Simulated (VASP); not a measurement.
A run of VASP 6.6.1 is set up as follows.

INCAR

```
SYSTEM = Ru
  ALGO = Normal
  EDIFF = 1E-6
  ENCUT = 500
  GGA = CA
  GGA_COMPAT = .False.
  ISIF = 2
  ISMEAR = -1
  LASPH = .True.
  LCHARG = .False.
  LREAL = .False.
  LWAVE = .False.
  NBANDS = 21
  NELM = 120
  PREC = Accurate
  SIGMA = 0.1
```

File KPOINTS:

```
k-points
0
Gamma
  13 13 13
  0 0 0
```

Contents of POSCAR:

```
Ru
1.0
    0.0000000000      2.6781447146      2.6781447146
    2.6781447146      0.0000000000      2.6781447146
    2.6781447146      2.6781447146      0.0000000000
Ru
2
Direct
   -0.1250000000     -0.1250000000     -0.1250000000
    0.1250000000      0.1250000000      0.1250000000
```

Potentials or basis: VASP PAW LDA potentials, release 64 (Ru_pv).

Command:

```bash
$ cat potpaw_LDA.64/Ru_pv/POTCAR > POTCAR
$ mpirun -np 1 vasp_std > vasp.out
```

(1) Estimate the band gap on the k mesh.

(2) What does it give for the pressure?

Answers

(1) zero (bands 14 and 15 overlap by 1.02 eV).

(2) 0.9 GPa.

Time and hardware: the LDA single point behind this (2 atoms in its input) took 46 s (wall time) on one MPI rank of Intel Xeon 8481C. The host was shared with other jobs, which can slow a run.
